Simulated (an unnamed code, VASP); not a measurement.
Ba3Bi2: VASP beside the unnamed code

```xyz
5
Lattice="6.0156 0.0000 0.0000 -3.0078 5.2096 0.0000 0.0000 0.0000 7.5592" Properties=species:S:1:pos:R:3 pbc="T T T"
Ba    0.0000    3.4731    6.0964
Ba    3.0078    1.7365    1.4628
Ba    0.0000    0.0000    3.7796
Bi    0.0000    3.4731    2.1854
Bi    3.0078    1.7365    5.3738
```

Alike in both runs: functional PBE; k mesh 6 × 6 × 6; occupations gaussian, width 0.02 eV; no spin polarisation.

The unnamed code relaxed the structure, and its values are those at the end. VASP's run is a single point on that final structure, the one shown.

```csv
,VASP,unnamed code
version,VASP 6.6.1,unnamed code
potentials or method,"VASP PAW PBE potentials, release 64 (Ba_sv, Bi_d)","scalar-relativistic, plane waves, PAW"
plane-wave cutoff (eV),520,420
valence electrons in the cell,60,60
```

The unnamed code gave:

* gap on the k mesh at the Fermi level (eV): 0.30
* least direct gap on the mesh (eV): 0.39
* pressure (GPa): 0.0
* rms of the force components (eV/Å): 0.001

**Question.** What did VASP give for the same quantities?

**Answer.** gap on the k mesh at the Fermi level (eV): 0.26; least direct gap on the mesh (eV): 0.36; pressure (GPa): 0.2; rms of the force components (eV/Å): 0.005.

Spin-orbit coupling is off throughout.

Cost of the runs:

- unnamed code: 26 s of wall time on 1 thread of an AMD EPYC 9R45 (Zen 5), started by `dft run input.yaml --threads 1 --pin off --max-ram 2560MiB --backend cpu --events-out ev --progress --plain --runs-dir out`.

Each time is that of a single run on a host shared with other jobs, which can slow it. The unnamed code's time covers its whole relaxation, of 4 steps. The unnamed code was a development build.
